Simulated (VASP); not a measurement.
Wanted: the native input for a VASP 6.6.1 run.

* Task: single point
* Functional: r2SCAN
* Potentials or basis: VASP PAW PBE potentials, release 64 (Mg, Te, Zn)
* Cutoff: 660 eV
* k mesh: 4 × 4 × 4
* Occupations: gaussian, width 0.01 eV
* Spin: no spin polarisation
* Dipole correction: no
* Further INCAR settings: ALGO = Normal; EDIFF = 1e-06; NBANDS = 21

MgZnTe2:

```
CELL_PARAMETERS angstrom
4.43271 0.00000 0.00000
0.00000 4.43271 0.00000
0.00000 0.00000 6.34199
ATOMIC_POSITIONS crystal
Mg 0.00000 0.00000 0.00000
Te 0.00000 0.50000 0.26494
Te 0.50000 0.00000 0.73506
Zn 0.50000 0.50000 0.50000
```

These files were run (other wordings do the same):

POSCAR

```
MgZnTe2
1.0
    4.4327149100      0.0000000000      0.0000000000
    0.0000000000      4.4327149100      0.0000000000
    0.0000000000      0.0000000000      6.3419944237
Mg Te Zn
1 2 1
Direct
    0.0000000000      0.0000000000      0.0000000000
    0.0000000000      0.5000000000      0.2649432006
    0.5000000000      0.0000000000      0.7350567994
    0.5000000000      0.5000000000      0.5000000000
```

INCAR.step1

```
SYSTEM = MgZnTe2
PREC = Accurate
ENCUT = 660
ISMEAR = 0
SIGMA = 0.01
LREAL = .FALSE.
LASPH = .TRUE.
NELM = 120
NBANDS = 21
GGA = PE
ALGO = Normal
EDIFF = 1E-5
LWAVE = .TRUE.
LCHARG = .FALSE.
GGA_COMPAT = .FALSE.
```

INCAR.step2

```
SYSTEM = MgZnTe2
PREC = Accurate
ENCUT = 660
EDIFF = 1E-6
ISMEAR = 0
SIGMA = 0.01
LREAL = .FALSE.
LASPH = .TRUE.
NELM = 120
ALGO = Normal
ISIF = 2
LWAVE = .FALSE.
LCHARG = .FALSE.
METAGGA = R2SCAN
LMIXTAU = .TRUE.
NBANDS = 21
ISTART = 1
GGA_COMPAT = .FALSE.
```

KPOINTS

```
Automatic mesh
0
G
  4 4 4
  0 0 0
```

Potentials or basis: VASP PAW PBE potentials, release 64 (Mg, Te, Zn).

Run with:

```sh
$ cat potpaw_PBE.64/Mg/POTCAR potpaw_PBE.64/Te/POTCAR potpaw_PBE.64/Zn/POTCAR > POTCAR
$ cp INCAR.step1 INCAR
$ mpirun -np 1 vasp_std > vasp.out
$ cp INCAR.step2 INCAR
$ mpirun -np 1 vasp_std > vasp.out
```

Results of the run:

```json
{
  "Pressure": "0.0 GPa",
  "Largest force": "0.026 eV/Å",
  "Band gap on the k mesh": "2.10 eV"
}
```

Caveat: the PAW data sets were made with another functional, which shifts forces and pressure a little; spin-orbit coupling is left out, which moves the levels of the heavy elements.

It took 4.4 min on 1 thread of Intel Xeon 8481C, with other jobs on the host, peak memory 0.36 GiB.
